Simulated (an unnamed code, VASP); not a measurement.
# Two plane-wave programs on WC

```
W C
1.0
     2.92177    0.00000    0.00000
    -1.46089    2.53033    0.00000
     0.00000    0.00000    2.84708
W C
1 1
Direct
  0.00000 0.00000 0.00000
  0.66667 0.33333 0.50000
```

Alike in both runs: task single point; functional PBE; k mesh 12 × 12 × 12; occupations gaussian, width 0.15 eV; no spin polarisation.

|  | VASP | unnamed code |
| --- | --- | --- |
| version | VASP 6.6.1 | unnamed code |
| potentials or method | VASP PAW PBE potentials, release 64 (W_sv, C_h) | scalar-relativistic, plane waves, PAW |
| plane-wave cutoff (eV) | 1300 | 420 |
| valence electrons in the cell | 18 | 18 |

The unnamed code gave:

* gap on the k mesh at the Fermi level (eV): none
* pressure (GPa): 0.0
* traceless stress, the component that is largest in VASP (GPa): -0.08

**Question.** Estimate VASP's values.

**Answer.** gap on the k mesh at the Fermi level (eV): none; pressure (GPa): 1.0; traceless stress, the component that is largest in VASP (GPa): 0.11.

A gap of «none» marks a metal or a gap that the smearing closes. With one functional, cell and mesh, what is left measures potentials, basis and numerics.

Spin-orbit coupling is off throughout.

How long it took:

|  | VASP | unnamed code |
| --- | --- | --- |
| wall time | not given | 3.1 s |
| run on | 1 core | 1 thread |
| processor | Intel Xeon 6975P-C (Granite Rapids) | Intel Xeon Platinum 8259CL (Skylake/Cascade Lake) |
| launch command | `mpirun -np 1 vasp_std > vasp.out` | `dft run input.yaml --threads 1 --pin off --max-ram 2560MiB --backend cpu --events-out ev --progress --plain --runs-dir out` |

Each time is that of a single run on a shared host, so it is rough. A time includes anything else that the run computed. The unnamed code was a development build. These times show the scale of the cost.
